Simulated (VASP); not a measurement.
Crystal: BN.

```
B N
1.0
     1.25112    0.72233    3.37293
    -1.25112    0.72233    3.37293
     0.00000   -1.44467    3.37293
B N
1 1
Direct
  0.99967 0.99967 0.99967
  0.33276 0.33276 0.33276
```

Base run:

- Program: VASP 6.6.1
- Functional: PBEsol
- Potentials or basis: VASP PAW PBE potentials, release 64 (B, N)
- Cutoff: 600 eV
- k mesh: 14 × 14 × 14
- Occupations: gaussian, width 0.01 eV
- Spin: no spin polarisation

Its results: band gap on the k mesh 4.13 eV (least direct gap 4.70 eV); pressure 0.9 GPa.

Question: The run is repeated on the same cell with these changes: k mesh from 14 × 14 × 14 to 8 × 8 × 8. What comes out?

Answer: Band gap on the k mesh 4.19 eV (least direct gap 4.88 eV); pressure 0.9 GPa.

Caveats: the PAW data sets were made with another functional, which shifts forces and pressure a little.

A k mesh can miss the band edges.

Time and hardware: of two timed runs behind this (PBEsol single point; inputs of 2 atoms), the shorter took 19 s of wall time and the longer 76 s, on one MPI rank of AMD EPYC 7R13 (Zen 3). Launch command: `mpirun -np 1 vasp_std > vasp.out`. The hosts were shared, so the times are rough.
